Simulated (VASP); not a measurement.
# TiCo2 (R-3m) in VASP: single point with PBEsol

Aim: the single point of TiCo2 with PBEsol.

Everything below comes from runs of VASP 6.6.1. Logs are shortened: lines on timing, memory, paths and dates and some standing lists are left out, and cuts for length are marked.

## (1) The cell of the first run

The structure is trigonal, space group R-3m (No. 166). The conventional cell has a = 4.772 Å, b = 4.772 Å, c = 11.131 Å, α = 90.00°, β = 90.00°, γ = 120.00°. Ti (site symmetry 3m) has 12 Co at 2.69 to 2.79 Å and 4 Ti at 2.81 to 2.90 Å within 3.5 Å. Co (site symmetry 2/m) has 6 Co at 2.31 to 2.39 Å and 6 Ti at 2.69 to 2.77 Å within 3.1 Å. Co (site symmetry -3m) has 6 Co at 2.31 Å and 6 Ti at 2.79 Å within 3.1 Å.

## (2) Single point, PBEsol (biaxial strain in the a-b plane: +3.0 %, then relaxed in part)

File INCAR:

```
SYSTEM = TiCo2
  ALGO = Normal
  EDIFF = 1E-6
  ENCUT = 690
  GGA = PS
  GGA_COMPAT = .False.
  ISIF = 2
  ISMEAR = 0
  LASPH = .True.
  LCHARG = .False.
  LREAL = .False.
  LWAVE = .False.
  NBANDS = 55
  NELM = 120
  PREC = Accurate
  SIGMA = 0.1
```

File KPOINTS:

```
k-points
0
Gamma
  10 10 10
  0 0 0
```

File POSCAR:

```
TiCo2
1.0
    0.0000000000      3.3746078574      3.3746078574
    3.3746078574      0.0000000000      3.3746078574
    3.2670065815      3.2670065815      0.1076012760
Ti Co
2 4
Direct
    0.4989231264      0.4989231264      0.5032306207
    0.7510768736      0.7510768736      0.7467693793
    0.1250000000      0.1250000000      0.1250000000
    0.6250000000      0.1250000000      0.1250000000
    0.1250000000      0.1250000000      0.6250000000
    0.1250000000      0.6250000000      0.1250000000
```

Potentials or basis: VASP PAW PBE potentials, release 64 (Ti_sv, Co_sv).

Command:

```sh
$ cat potpaw_PBE.64/Ti_sv/POTCAR potpaw_PBE.64/Co_sv/POTCAR > POTCAR
$ mpirun -np 1 vasp_std > vasp.out
```

OUTCAR:

```text
SYSTEM = TiCo2
   EDIFF = 1E-6
   ENCUT = 690
   GGA = PS
   ISIF = 2
   ISMEAR = 0
   LASPH = .True.
   LREAL = .False.
   NELM = 120
   PREC = Accurate

 ion  position               nearest neighbor table
   1  0.499  0.499  0.503-   3 2.69   4 2.69   6 2.69   2 2.81   2 2.90   2 2.90   2 2.90
   2  0.751  0.751  0.747-   3 2.69   4 2.69   6 2.69   1 2.81   1 2.90   1 2.90   1 2.90
   3  0.125  0.125  0.125-   5 2.31   5 2.31   6 2.39   4 2.39   6 2.39   4 2.39   1 2.69   2 2.69

   4  0.625  0.125  0.125-   5 2.31   5 2.31   6 2.39   3 2.39   3 2.39   6 2.39   1 2.69   2 2.69

   5  0.125  0.125  0.625-   4 2.31   6 2.31   6 2.31   4 2.31   3 2.31   3 2.31
   6  0.125  0.625  0.125-   5 2.31   5 2.31   3 2.39   4 2.39   3 2.39   4 2.39   1 2.69   2 2.69

  LATTYP: Found a trigonal (rhomboedric) cell.
 ALAT       =     4.6214978136
 COS(alpha) =     0.4668110714

  Lattice vectors:

 A1 = (   3.2670065815,  -0.1076012759,  -3.2670065814)
 A2 = (  -0.1076012759,   3.2670065815,  -3.2670065814)
 A3 = (   3.2670065815,   3.2670065815,   0.1076012760)

Analysis of symmetry for initial positions (statically):
=====================================================================
 Subroutine PRICEL returns:
 Original cell was already a primitive cell.

 Routine SETGRP: Setting up the symmetry group for a
 trigonal (rhombohedral) supercell.

 Subroutine GETGRP returns: Found 12 space group operations
 (whereof  6 operations were pure point group operations)
 out of a pool of 12 trial point group operations.

The static configuration has the point symmetry C_3v.
 The point group associated with its full space group is D_3d.

Analysis of symmetry for dynamics (positions and initial velocities):
=====================================================================
 Subroutine PRICEL returns:
 Original cell was already a primitive cell.

 Routine SETGRP: Setting up the symmetry group for a
 trigonal (rhombohedral) supercell.

 Subroutine GETGRP returns: Found 12 space group operations
 (whereof  6 operations were pure point group operations)
 out of a pool of 12 trial point group operations.

The dynamic configuration has the point symmetry C_3v.
 The point group associated with its full space group is D_3d.

 Subroutine INISYM returns: Found 12 space group operations
 (whereof  6 operations are pure point group operations),
 and found     1 'primitive' translations

----------------------------------------------------------------------------------------

                                     Primitive cell

  volume of cell :      73.1838

  direct lattice vectors                    reciprocal lattice vectors
     0.000000000  3.374607857  3.374607857    -0.150646185  0.145684542  0.150646185
     3.374607857  0.000000000  3.374607857     0.145684542 -0.150646185  0.150646185
     3.267006582  3.267006582  0.107601276     0.155607829  0.155607829 -0.155607829

  length of vectors
     4.772416200  4.772416200  4.621497814     0.258094037  0.258094037  0.269520665

  position of ions in fractional coordinates (direct lattice)
     0.498923126  0.498923126  0.503230621
     0.751076874  0.751076874  0.746769379
     0.125000000  0.125000000  0.125000000
     0.625000000  0.125000000  0.125000000
     0.125000000  0.125000000  0.625000000
     0.125000000  0.625000000  0.125000000

  ion indices of the primitive-cell ions
   primitive index   ion index
                 1           1
                 2           2
                 3           3
                 4           4
                 5           5
                 6           6

----------------------------------------------------------------------------------------

 KPOINTS: k-points

Automatic generation of k-mesh.
 Grid dimensions read from file:
 generate k-points for:   10   10   10

 Generating k-lattice:

  Cartesian coordinates                     Fractional coordinates (reciprocal lattice)
    -0.015064619  0.014568454  0.015064619     0.100000000  0.000000000 -0.000000000
     0.014568454 -0.015064619  0.015064619     0.000000000  0.100000000 -0.000000000
     0.015560783  0.015560783 -0.015560783     0.000000000  0.000000000  0.100000000

  Length of vectors
     0.025809404  0.025809404  0.026952067

  Shift w.r.t. Gamma in fractional coordinates (k-lattice)
     0.000000000  0.000000000  0.000000000

 Subroutine IBZKPT returns following result:
 ===========================================

 Found    116 irreducible k-points:

 Following reciprocal coordinates:
            Coordinates               Weight
  0.000000  0.000000  0.000000      1.000000
  0.100000  0.000000 -0.000000      6.000000
  0.200000  0.000000 -0.000000      6.000000
  0.300000  0.000000 -0.000000      6.000000
  0.400000  0.000000 -0.000000      6.000000
  0.500000  0.000000  0.000000      3.000000
[... 16 lines left out ...]
  0.300000  0.300000 -0.000000      6.000000
  0.400000  0.300000 -0.000000     12.000000
 [... further k-points ...]
   k-points           NKPTS =    116   k-points in BZ     NKDIM =    116   number of bands    NBANDS=     55
   number of dos      NEDOS =    301   number of ions     NIONS =      6
   total plane-waves  NPLWV =  70560
   dimension x,y,z NGX =    42 NGY =   42 NGZ =   40
   dimension x,y,z NGXF=    84 NGYF=   84 NGZF=   80
   ions per type =               2   4
   NGX,Y,Z   is equivalent  to a cutoff of  14.63, 14.63, 14.39 a.u.
   NGXF,Y,Z  is equivalent  to a cutoff of  29.26, 29.26, 28.78 a.u.
 SYSTEM =  TiCo2
   PREC   = accura    normal or accurate (medium, high low for compatibility)
   ISTART =      0    job   : 0-new  1-cont  2-samecut
   ICHARG =      2    charge: 1-file 2-atom 10-const
   ISPIN  =      1    spin polarized calculation?
   LNONCOLLINEAR =      F non collinear calculations
   LSORBIT =      F    spin-orbit coupling
   LASPH  =      T    aspherical Exc in radial PAW
   ENCUT  =  690.0 eV  50.71 Ry    7.12 a.u.  10.22 10.22  9.90*2*pi/ulx,y,z
   NELM   =    120;   NELMIN=  2; NELMDL= -5     # of ELM steps
   EDIFF  = 0.1E-05   stopping-criterion for ELM
   LREAL  =      F    real-space projection
   EDIFFG = 0.1E-04   stopping-criterion for IOM
   NSW    =      0    number of steps for IOM
   IBRION =     -1    ionic relax: 0-MD 1-quasi-New 2-CG
   NFREE  =      0    steps in history (QN), initial steepest desc. (CG)
   ISIF   =      2    stress and relaxation
   ISYM   =      2    0-nonsym 1-usesym 2-fastsym
   POTIM  = 0.5000    time-step for ionic-motion
   TEBEG  =    0.0;   TEEND  =   0.0 temperature during run
   PSTRESS=    0.0 pullay stress
   NELECT =      92.0000    total number of electrons
   NUPDOWN=      -1.0000    fix difference up-down
   EMIN   =  10.00;   EMAX   =-10.00  energy-range for DOS
   EFERMI =   0.00;   METHOD = LEGACY
   ISMEAR =     0;   SIGMA  =   0.10  broadening in eV -4-tet -1-fermi 0-gaus
   EFERMI_NEDOS =   21; number of points for ismear=-14 and -15
   IALGO  =     38    algorithm
   IMIX   =      4    mixing-type and parameters
     AMIX     =   0.40;   BMIX     =  1.00
     AMIX_MAG =   1.60;   BMIX_MAG =  1.00
  volume/ion in A,a.u.               =      12.20        82.31
  Fermi-wavevector in a.u.,A,eV,Ry     =   1.766847  3.338857 42.473984  3.121750
  Thomas-Fermi vector in A             =   2.834350
   LORBIT       =      0    0 simple, 1 ext, 2 COOP (PROOUT), +10 PAW based schemes
   GGA     = PS    functional components
   LHFCALC =     F    Hartree Fock is set to
   AEXX    =    0.0000 exact exchange contribution
   IVDW    =     0    specifies the selected vdW correction
   LEPSILON=     F    determine dielectric tensor
   LRPA    =     F    only Hartree local field effects (RPA)
 non-spin polarized calculation
 Gauss-broadening in eV      SIGMA  =   0.10
  energy-cutoff  :      690.00
  volume of cell :       73.18
 maximum number of plane-waves:      3034
 NGX is ok and might be reduce to    42
   NGX = 21   NGY = 21   NGZ = 19

 number of electron      92.0000043 magnetization

 Free energy of the ion-electron system (eV)
  ---------------------------------------------------
  ext. energy  EPLUGINS =         0.00000000
  ---------------------------------------------------
  free energy    TOTEN  =       -49.87001365 eV

  energy without entropy =      -49.82670040  energy(sigma->0) =      -49.84835702

 E-fermi :  11.1030     XC(G=0): -13.4035

 val. band max:       11.1023115808   @ k =  -0.2000   0.2000   0.0000
 cond. band min:      11.1047353849   @ k =  -0.3000   0.3000   0.1000
 fundamental gap:      0.0024238041
 Fermi energy:        11.1030493218

 k-point     1 :       0.0000    0.0000    0.0000
  band No.  band energies     occupation
      1     -83.6450      2.00000
      2     -83.5627      2.00000
      3     -83.5601      2.00000
      4     -83.5601      2.00000
      5     -47.4441      2.00000
      6     -47.1418      2.00000
[... 47 lines left out ...]
     54      12.4532      0.00000
     55      13.6832      0.00000

 k-point     2 :       0.1000    0.0000   -0.0000
  band No.  band energies     occupation
      1     -83.6438      2.00000
      2     -83.5630      2.00000
      3     -83.5610      2.00000
      4     -83.5601      2.00000
      5     -47.4370      2.00000
      6     -47.1400      2.00000
[... 47 lines left out ...]
     54      12.9555      0.00000
     55      13.6592      0.00000

 k-point     3 :       0.2000    0.0000   -0.0000
  band No.  band energies     occupation
      1     -83.6404      2.00000
      2     -83.5654      2.00000
      3     -83.5620      2.00000
      4     -83.5601      2.00000
      5     -47.4179      2.00000
      6     -47.1353      2.00000
[... 1152 lines left out ...]
 k-point    23 :       0.3000    0.3000   -0.0000
  band No.  band energies     occupation
      1     -83.6294      2.00000
      2     -83.5771      2.00000
      3     -83.5614      2.00000
      4     -83.5601      2.00000
      5     -47.3564      2.00000
      6     -47.1554      2.00000
[... 47 lines left out ...]
     54      13.2789      0.00000
     55      13.3778      0.00000

 k-point    24 :       0.4000    0.3000   -0.0000
  band No.  band energies     occupation
      1     -83.6247      2.00000
      2     -83.5817      2.00000
      3     -83.5615      2.00000
      4     -83.5601      2.00000
      5     -47.3306      2.00000
      6     -47.1623      2.00000
[... 47 lines left out ...]
     54      13.2387      0.00000
     55      13.3348      0.00000

 [... further k-points ...]
[... 5 lines left out ...]
  --------------------------------------------------------------------------------------
  -------------------------------------------------------------------------------------
  Total       -3.9573301     -3.9573301     -3.9573301      1.8094971     -1.8094971     -1.8094971
  in kB      -86.6358569    -86.6358569    -86.6358569     39.6144194    -39.6144194    -39.6144194
  external PRESSURE =     -86.6358569 kB  Pullay stress =       0.0000000 kB

 VOLUME and BASIS-vectors are now :
 -----------------------------------------------------------------------------
  energy-cutoff  :      690.00
  volume of cell :       73.18
      direct lattice vectors                 reciprocal lattice vectors
     0.000000000  3.374607857  3.374607857    -0.150646185  0.145684542  0.150646185
     3.374607857  0.000000000  3.374607857     0.145684542 -0.150646185  0.150646185
     3.267006582  3.267006582  0.107601276     0.155607829  0.155607829 -0.155607829

 POSITION                                       TOTAL-FORCE (eV/Angst)
 -----------------------------------------------------------------------------------
      3.32773      3.32773      3.42149        -0.000104     -0.000104      0.000104
      4.97429      4.97429      5.14953         0.000104      0.000104     -0.000104
      0.83020      0.83020      0.85710        -0.000000     -0.000000     -0.000000
      0.83020      2.51751      2.54441        -0.000000     -0.000000     -0.000000
      2.46371      2.46371      0.91090        -0.000000     -0.000000     -0.000000
      2.51751      0.83020      2.54441        -0.000000     -0.000000     -0.000000
 -----------------------------------------------------------------------------------
    total drift:                                0.000002      0.000002      0.000001

  FREE ENERGIE OF THE ION-ELECTRON SYSTEM (eV)
  ---------------------------------------------------
  free  energy   TOTEN  =       -49.8700136492 eV

  energy  without entropy=      -49.8267003972  energy(sigma->0) =      -49.84835702
```

Run time: 19 min. Hardware: 1 thread of Intel Xeon Platinum 8488C (Sapphire Rapids), shared host; peak memory 0.62 GiB.

Results:

| Item | Value |
| --- | --- |
| Free energy | -49.8700 eV |
| Pressure | -8.7 GPa |
| Band gap on the k mesh | zero (bands 46 and 47 overlap by 0.66 eV) |

Stress tensor (GPa, compression positive):
```
-8.66  3.96 -3.96
 3.96 -8.66 -3.96
-3.96 -3.96 -8.66
```

Levels at points of the mesh, in eV from the Fermi level:
| k point | band 42 | band 43 | band 44 | band 45 | band 46 | band 47 | band 48 | band 49 | band 50 | band 51 |
| --- | --- | --- | --- | --- | --- | --- | --- | --- | --- | --- |
| (0.00, 0.00, 0.00) | -0.69 | -0.67 | -0.60 | -0.49 | -0.43 | -0.43 | 0.68 | 0.86 | 0.86 | 0.90 |
| (0.50, 0.00, 0.00) | -0.59 | -0.53 | -0.36 | -0.28 | 0.12 | 0.14 | 0.52 | 0.63 | 0.83 | 0.90 |
| (0.50, 0.50, 0.00) | -1.70 | -0.64 | -0.58 | -0.47 | -0.41 | -0.11 | 0.05 | 0.82 | 0.94 | 1.51 |
| (0.00, 0.00, 0.50) | -0.72 | -0.67 | -0.45 | -0.45 | 0.12 | 0.12 | 0.45 | 0.45 | 0.68 | 0.81 |

Caveat: the cell differs from its parent crystal (biaxial strain in the a-b plane: +3.0 %, then relaxed in part); the cell stands under tension; the PAW data sets were made with another functional, which shifts forces and pressure a little; the run has no spin polarisation. Spin polarisation is off, so any magnetic state and its effect on volume and gap are missing.
